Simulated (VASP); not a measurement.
# MgI2 (P-3m1) in VASP: a series of runs

The runs below take MgI2 through single point, relaxation of shape and atoms at fixed volume, with PBE+D3(BJ).

All numbers are computed with VASP 6.6.1; they aren't measurements. Logs are shortened: lines on timing, memory, paths and dates and some standing lists are left out, and cuts for length are marked.

## 1. The cell of the first run

It takes space group P-3m1 (No. 164, trigonal). Conventional cell: a = 4.155 Å, b = 4.155 Å, c = 6.947 Å, α = 90.00°, β = 90.00°, γ = 120.00°. Within 3.9 Å of Mg (site symmetry -3m) lie 6 I at 2.92 Å. Within 3.9 Å of I (site symmetry 3m) lie 3 Mg at 2.92 Å.

## 2. Single point, PBE+D3(BJ) (34.63 Å³/atom)

File INCAR:

```
PREC = Accurate
ENCUT = 600
EDIFF = 1E-6
ISMEAR = 0
SIGMA = 0.02
LREAL = False
LASPH = True
NELM = 120
ALGO = Normal
ISIF = 2
LWAVE = False
LCHARG = False
GGA = PE
IVDW = 12
NBANDS = 15
GGA_COMPAT = False
```

File KPOINTS:

```
regular mesh
0
Gamma
  6 6 4
```

File POSCAR:

```
MgI2
1.0
    4.1554456634      0.0000000000      0.0000000000
   -2.0777228317      3.5987215086      0.0000000000
    0.0000000000      0.0000000000      6.9467516812
Mg I
1 2
Direct
    0.0000000000      0.0000000000      0.0000000000
    0.3333333333      0.6666666667      0.2408631235
    0.6666666667      0.3333333333      0.7591368765
```

Potentials or basis: VASP PAW PBE potentials, release 64 (Mg, I).

The run is started by

```
cat potpaw_PBE.64/Mg/POTCAR potpaw_PBE.64/I/POTCAR > POTCAR
mpirun -np 1 vasp_std > vasp.out
```

OUTCAR:

```text
PREC = Accurate
   ENCUT = 600
   EDIFF = 1E-6
   ISMEAR = 0
   LREAL = False
   LASPH = True
   NELM = 120
   ISIF = 2
   GGA = PE
   IVDW = 12
 IVDW          = 12

 ion  position               nearest neighbor table
   1  0.000  0.000  0.000-   2 2.92   3 2.92   3 2.92   2 2.92   3 2.92   2 2.92
   2  0.333  0.667  0.241-   1 2.92   1 2.92   1 2.92
   3  0.667  0.333  0.759-   1 2.92   1 2.92   1 2.92

  LATTYP: Found a hexagonal cell.
 ALAT       =     4.1554456634
 C/A-ratio  =     1.6717224201

  Lattice vectors:

 A1 = (   4.1554456634,   0.0000000000,   0.0000000000)
 A2 = (  -2.0777228317,   3.5987215086,   0.0000000000)
 A3 = (   0.0000000000,   0.0000000000,   6.9467516812)

Analysis of symmetry for initial positions (statically):
=====================================================================
 Subroutine PRICEL returns:
 Original cell was already a primitive cell.

 Routine SETGRP: Setting up the symmetry group for a
 hexagonal supercell.

 Subroutine GETGRP returns: Found 12 space group operations
 (whereof 12 operations were pure point group operations)
 out of a pool of 24 trial point group operations.

The static configuration has the point symmetry D_3d.

Analysis of symmetry for dynamics (positions and initial velocities):
=====================================================================
 Subroutine PRICEL returns:
 Original cell was already a primitive cell.

 Routine SETGRP: Setting up the symmetry group for a
 hexagonal supercell.

 Subroutine GETGRP returns: Found 12 space group operations
 (whereof 12 operations were pure point group operations)
 out of a pool of 24 trial point group operations.

The dynamic configuration has the point symmetry D_3d.

 Subroutine INISYM returns: Found 12 space group operations
 (whereof 12 operations are pure point group operations),
 and found     1 'primitive' translations

----------------------------------------------------------------------------------------

                                     Primitive cell

  volume of cell :     103.8838

  direct lattice vectors                    reciprocal lattice vectors
     4.155445663  0.000000000  0.000000000     0.240648075  0.138938231  0.000000000
    -2.077722832  3.598721509  0.000000000     0.000000000  0.277876462  0.000000000
     0.000000000  0.000000000  6.946751681     0.000000000  0.000000000  0.143952173

  length of vectors
[... 93 lines left out ...]
   PSTRESS=    0.0 pullay stress
   NELECT =      16.0000    total number of electrons
   NUPDOWN=      -1.0000    fix difference up-down
   EMIN   =  10.00;   EMAX   =-10.00  energy-range for DOS
   EFERMI =   0.00;   METHOD = LEGACY
   ISMEAR =     0;   SIGMA  =   0.02  broadening in eV -4-tet -1-fermi 0-gaus
   EFERMI_NEDOS =   21; number of points for ismear=-14 and -15
   IALGO  =     38    algorithm
   IMIX   =      4    mixing-type and parameters
     AMIX     =   0.40;   BMIX     =  1.00
     AMIX_MAG =   1.60;   BMIX_MAG =  1.00
  volume/ion in A,a.u.               =      34.63       233.68
  Fermi-wavevector in a.u.,A,eV,Ry     =   0.877537  1.658305 10.477463  0.770072
  Thomas-Fermi vector in A             =   1.997500
   LORBIT       =      0    0 simple, 1 ext, 2 COOP (PROOUT), +10 PAW based schemes
   GGA     = PE    functional components
   LHFCALC =     F    Hartree Fock is set to
   AEXX    =    0.0000 exact exchange contribution
   IVDW    =    12    specifies the selected vdW correction
   LEPSILON=     F    determine dielectric tensor
   LRPA    =     F    only Hartree local field effects (RPA)
 non-spin polarized calculation
 Gauss-broadening in eV      SIGMA  =   0.02
  energy-cutoff  :      600.00
  volume of cell :      103.88
 maximum number of plane-waves:      3490
 NGX is ok and might be reduce to    36

 number of electron      16.0000000 magnetization

 Free energy of the ion-electron system (eV)
  ---------------------------------------------------
  ext. energy  EPLUGINS =         0.00000000
  ---------------------------------------------------
  free energy    TOTEN  =        -7.70528961 eV

  energy without entropy =       -7.70528961  energy(sigma->0) =       -7.70528961

 E-fermi :   2.2438     XC(G=0):  -8.1521

 val. band max:        2.1520280126   @ k =   0.0000   0.0000   0.0000
 cond. band min:       5.7114534223   @ k =   0.5000   0.0000   0.2500
 fundamental gap:      3.5594254097
 Fermi energy:         2.2438393675

 k-point     1 :       0.0000    0.0000    0.0000
  band No.  band energies     occupation
      1      -9.8501      2.00000
      2      -9.1688      2.00000
      3      -1.3013      2.00000
      4       1.7628      2.00000
      5       1.7628      2.00000
      6       2.1272      2.00000
      7       2.1272      2.00000
      8       2.1520      2.00000
      9       5.8746      0.00000
     10       6.9819      0.00000
     11       8.8886      0.00000
     12       8.8886      0.00000
     13       9.6111      0.00000
     14      10.3421      0.00000
[... 401 lines left out ...]
      2      -8.9805      2.00000
      3      -0.9586      2.00000
      4      -0.5308      2.00000
      5      -0.5308      2.00000
      6       0.0113      2.00000
      7       1.6260      2.00000
      8       1.6260      2.00000
      9       6.9517      0.00000
     10       7.9585      0.00000
     11       7.9585      0.00000
     12       9.5293      0.00000
     13      10.5213      0.00000
     14      10.7623      0.00000
     15      11.0006      0.00000

------------------------ aborting loop because EDIFF is reached ----------------------------------------

 Edisp (eV)   -0.91574

 E8    (eV) :    -0.4099

  FORCE on cell =-STRESS in cart. coord.  units (eV):
  Direction    XX          YY          ZZ          XY          YZ          ZX
  --------------------------------------------------------------------------------------
  -------------------------------------------------------------------------------------
  Total      -0.37455    -0.37455    -0.28128     0.00000     0.00000     0.00000
  in kB      -5.77663    -5.77663    -4.33806     0.00000     0.00000     0.00000
  external pressure =       -5.30 kB  Pullay stress =        0.00 kB

 VOLUME and BASIS-vectors are now :
 -----------------------------------------------------------------------------
  energy-cutoff  :      600.00
  volume of cell :      103.88
      direct lattice vectors                 reciprocal lattice vectors
     4.155445663  0.000000000  0.000000000     0.240648075  0.138938231  0.000000000
    -2.077722832  3.598721509  0.000000000     0.000000000  0.277876462  0.000000000
     0.000000000  0.000000000  6.946751681     0.000000000  0.000000000  0.143952173

 POSITION                                       TOTAL-FORCE (eV/Angst)
 -----------------------------------------------------------------------------------
      0.00000      0.00000      0.00000        -0.000000      0.000000      0.000000
     -0.00000      2.39915      1.67322        -0.000000      0.000000     -0.008569
      2.07772      1.19957      5.27354         0.000000     -0.000000      0.008569
 -----------------------------------------------------------------------------------
    total drift:                               -0.000000      0.000000     -0.000000

  FREE ENERGIE OF THE ION-ELECTRON SYSTEM (eV)
  ---------------------------------------------------
  free  energy   TOTEN  =        -8.6210289930 eV

  energy  without entropy=       -8.6210289930  energy(sigma->0) =       -8.62102899
```

OSZICAR:

```text
N       E                     dE             d eps       ncg     rms          rms(c)
DAV:   1     0.802707137589E+02    0.80271E+02   -0.62163E+03   720   0.942E+02
DAV:   2    -0.127071973317E+01   -0.81541E+02   -0.73580E+02  1002   0.133E+02
DAV:   3    -0.773652585921E+01   -0.64658E+01   -0.64348E+01   958   0.441E+01
DAV:   4    -0.785643315416E+01   -0.11991E+00   -0.11990E+00   953   0.710E+00
DAV:   5    -0.785856410819E+01   -0.21310E-02   -0.21309E-02  1024   0.897E-01    0.399E+00
DAV:   6    -0.773102579406E+01    0.12754E+00   -0.11198E-01   832   0.172E+00    0.272E+00
DAV:   7    -0.770693265040E+01    0.24093E-01   -0.12054E-01   895   0.174E+00    0.742E-01
DAV:   8    -0.770514829556E+01    0.17844E-02   -0.77164E-03   797   0.501E-01    0.271E-01
DAV:   9    -0.770529887024E+01   -0.15057E-03   -0.10459E-03  1000   0.193E-01    0.100E-01
DAV:  10    -0.770528322008E+01    0.15650E-04   -0.38983E-05   902   0.438E-02    0.362E-02
DAV:  11    -0.770528898599E+01   -0.57659E-05   -0.13939E-05   923   0.235E-02    0.205E-02
DAV:  12    -0.770528960956E+01   -0.62357E-06   -0.48707E-07   752   0.448E-03
   1 F= -.86210290E+01 E0= -.86210290E+01  d E =-.552168E-13
```

Run time: 69 s. Hardware: 1 thread of Intel Xeon 8481C, shared host; peak memory 0.27 GiB.

Results:

```
Free energy                : -8.6210 eV
Pressure                   : -0.5 GPa
Largest force              : 0.009 eV/Å
Band gap on the k mesh     : 3.56 eV (least direct gap 3.72 eV)
Dispersion energy per atom : -0.305 eV
```

Forces in eV/Å, atoms in the order of the input:
```
Mg   0.000  0.000  0.000
I    0.000  0.000 -0.009
I    0.000  0.000  0.009
```

Stress tensor (GPa, compression positive):
```
-0.58  0.00  0.00
 0.00 -0.58  0.00
 0.00  0.00 -0.43
```

Caveat: spin-orbit coupling is left out, which moves the levels of the heavy elements. A k mesh can miss the band edges.

## 3. Single point, PBE+D3(BJ) (29.59 Å³/atom)

This run uses another cell than the first one, of 29.59 Å³/atom.

File INCAR:

```
PREC = Accurate
ENCUT = 600
EDIFF = 1E-6
ISMEAR = 0
SIGMA = 0.02
LREAL = F
LASPH = T
NELM = 120
ALGO = Normal
ISIF = 2
LWAVE = F
LCHARG = T
GGA = PE
IVDW = 12
LELF = T
LVHAR = T
NBANDS = 15
GGA_COMPAT = F
```

KPOINTS is that of step 2.

File POSCAR:

```
MgI2
1.0
    3.9964492248      0.0000000000      0.0000000000
   -1.9982246124      3.4610265536      0.0000000000
    0.0000000000      0.0000000000      6.4167310806
Mg I
1 2
Direct
    0.0000000000      0.0000000000      0.0000000000
    0.3333333333      0.6666666667      0.2606877660
    0.6666666667      0.3333333333      0.7393122340
```

Potentials or basis: VASP PAW PBE potentials, release 64 (Mg, I).

The run is started by

```
cat potpaw_PBE.64/Mg/POTCAR potpaw_PBE.64/I/POTCAR > POTCAR
mpirun -np 1 vasp_std > vasp.out
```

Run time: 51 s. Hardware: 1 thread of Intel Xeon 8481C, shared host; peak memory 0.25 GiB.

The run converged. Its results:

| Item | Value |
| --- | --- |
| Free energy | -8.5243 eV |
| Pressure | 3.3 GPa |
| Largest force | 0.009 eV/Å |
| Band gap on the k mesh | 3.33 eV (least direct gap 3.91 eV) |
| Dispersion energy per atom | -0.359 eV |

Forces on the atoms (eV/Å):
```
Mg   0.000  0.000  0.000
I    0.000  0.000 -0.009
I    0.000  0.000  0.009
```

Levels at points of the mesh, in eV from the valence-band top:
```csv
k point,band 4,band 5,band 6,band 7,band 8,band 9,band 10,band 11,band 12,band 13
"(0.00, 0.00, 0.00)",-0.72,-0.72,-0.18,-0.18,0.00,3.91,4.61,6.72,6.72,7.23
"(0.50, 0.00, 0.00)",-3.36,-2.70,-1.83,-1.49,-0.65,3.51,4.93,5.11,6.56,8.14
"(0.00, 0.00, 0.50)",-2.33,-0.48,-0.48,-0.43,-0.43,4.84,5.00,6.39,6.39,7.47
"(0.50, 0.00, 0.50)",-4.11,-1.43,-1.39,-1.24,-1.19,3.42,4.75,5.25,5.58,7.86
```

Caveat: the cell stands under pressure; spin-orbit coupling is left out, which moves the levels of the heavy elements.

(Continued in part 2 of 2.)
